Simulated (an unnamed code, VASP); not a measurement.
**Two plane-wave programs on Ti2Co**

File INCAR:

```
SYSTEM = Ti2Co
PREC     = Accurate       ! precision mode
ENCUT    = 520            ! plane-wave cutoff, eV
EDIFF    = 1E-6           ! SCF threshold, eV
ISMEAR   = 0              ! smearing method
SIGMA    = 0.1            ! smearing width, eV
LREAL    = .False.        ! projectors in reciprocal space
LASPH    = .True.         ! aspherical terms in the spheres
NELM     = 150            ! most SCF steps
ALGO     = Normal         ! electronic algorithm
ISIF     = 2              ! what is computed and relaxed
LWAVE    = .False.        ! write WAVECAR
LCHARG   = .False.        ! write CHGCAR
ISPIN    = 2              ! spin polarisation
MAGMOM   = 0 0 0 0 0.5 0.5 ! initial moments
LORBIT   = 11             ! projections on sites
LMAXMIX  = 4              ! l up to which the mixer works
GGA      = PS             ! functional
NBANDS   = 46             ! bands
```

KPOINTS

```
Automatic mesh
0
Gamma
  10 10 10
  0 0 0
```

File POSCAR:

```
Ti2Co
1.0
    0.0000000000      3.3650000000      3.3650000000
    3.3650000000      0.0000000000      3.3650000000
    3.3650000000      3.3650000000      0.0000000000
Ti Co
4 2
Direct
    0.1250000000      0.1250000000      0.1250000000
    0.6250000000      0.1250000000      0.1250000000
    0.1250000000      0.1250000000      0.6250000000
    0.1250000000      0.6250000000      0.1250000000
    0.5000000000      0.5000000000      0.5000000000
    0.7500000000      0.7500000000      0.7500000000
```

Input for the unnamed code:

```yaml
crystal:
  lattice:
    - [0.0, 3.365, 3.365]
    - [3.365, 0.0, 3.365]
    - [3.365, 3.365, 0.0]
  atoms:
    - { symbol: Ti, position: [0.125, 0.125, 0.125] }
    - { symbol: Ti, position: [0.625, 0.125, 0.125] }
    - { symbol: Ti, position: [0.125, 0.125, 0.625] }
    - { symbol: Ti, position: [0.125, 0.625, 0.125] }
    - { symbol: Co, position: [0.5, 0.5, 0.5], spin: 0.5 }
    - { symbol: Co, position: [0.75, 0.75, 0.75], spin: 0.5 }
basis:
  ecutwfc: 420
kpoints:
  mp_grid: { grid: [10, 10, 10] }
hamiltonian:
  xc: pbesol
scf:
  occupations: { method: gaussian, width: 0.1 }
  lower_state_search: "off"
output:
  forces: true
  stress: true
  eigenvalues: true
  populations: true
  write_density: true
  write_potential: true
  elf: true
  volumetric_format: npy
magnetization:
  spin_polarized: true
```

Alike in both runs: task single point; functional PBEsol; k mesh 10 × 10 × 10; occupations gaussian, width 0.1 eV; collinear spin.

|  | VASP | unnamed code |
| --- | --- | --- |
| version | VASP 6.6.1 | unnamed code |
| potentials or method | VASP PAW PBE potentials, release 64 (Ti_sv, Co) | scalar-relativistic, plane waves, PAW |
| plane-wave cutoff (eV) | 520 | 420 |
| valence electrons in the cell | 66 | 82 |

The unnamed code gave:

| Item | Value |
| --- | --- |
| gap on the k mesh at the Fermi level (eV) | none |
| pressure (GPa) | 16.0 |
| net moment per atom (μB) | 0.19 |
| size of the moment on the site where the two differ most (μB) | 0.54 |

Problem. What did VASP give for the same quantities?

Solution. gap on the k mesh at the Fermi level (eV): none; pressure (GPa): 15.9; net moment per atom (μB): 0.19; size of the moment on the site where the two differ most (μB): 0.52.

VASP's potentials were made for PBE, not for PBEsol. Site moments also hang on the region over which each program counts them. A gap of «none» marks a metal or a gap that the smearing closes. With one functional, cell and mesh, what is left measures potentials, basis and numerics. VASP's potentials hold 66 valence electrons a cell and the unnamed code's 82, so a difference there can come from the potentials and not from the codes.

Run times:

|  | unnamed code | VASP |
| --- | --- | --- |
| wall time | 66 s | not given |
| run on | 1 thread | 1 core |
| processor | Arm Neoverse V1 | Intel Xeon 6975P-C (Granite Rapids) |
| launch command | `dft run input.yaml --threads 1 --pin off --max-ram 2560MiB --backend cpu --events-out ev --progress --plain --runs-dir out` | `mpirun -np 1 vasp_std > vasp.out` |

Each run was timed once on a shared host, so it is rough. A run may also have computed things that aren't shown. The unnamed code was a development build. These times show the scale of the cost.
